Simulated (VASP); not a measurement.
A run of VASP 6.6.1 is set up as follows.

The input INCAR:

```
SYSTEM = Co
PREC = Accurate ; ENCUT = 690
EDIFF = 1E-6 ; ISMEAR = -1
SIGMA = 0.1 ; LREAL = .FALSE.
LASPH = .TRUE. ; NELM = 120
ALGO = Normal ; ISIF = 2
LWAVE = .FALSE. ; LCHARG = .FALSE.
GGA = PE ; NBANDS = 14
GGA_COMPAT = .FALSE.
```

The input KPOINTS:

```
regular mesh
0
G
  15 15 15
  0 0 0
```

The input POSCAR:

```
Co
1.0
    2.2222403140      0.0000000000      0.0000000000
    0.0000000000      2.2222403140      0.0000000000
    0.0000000000      0.0000000000      2.2222403140
Co
1
Direct
    0.0000000000      0.0000000000      0.0000000000
```

Potentials or basis: VASP PAW PBE potentials, release 64 (Co_sv).

Run with:

```sh
$ cat potpaw_PBE.64/Co_sv/POTCAR > POTCAR
$ mpirun -np 1 vasp_std > vasp.out
```

(1) Estimate the band gap on the k mesh.

(2) Estimate the pressure.

Answers

(1) zero (an odd number of electrons rules out a gap without spin polarisation).

(2) 17.4 GPa.

Caveat: the cell stands under pressure; the run has no spin polarisation.

The PBE single point behind this took 8.1 s on one MPI rank of Intel Xeon 6975P-C (Granite Rapids). The host was shared with other jobs.
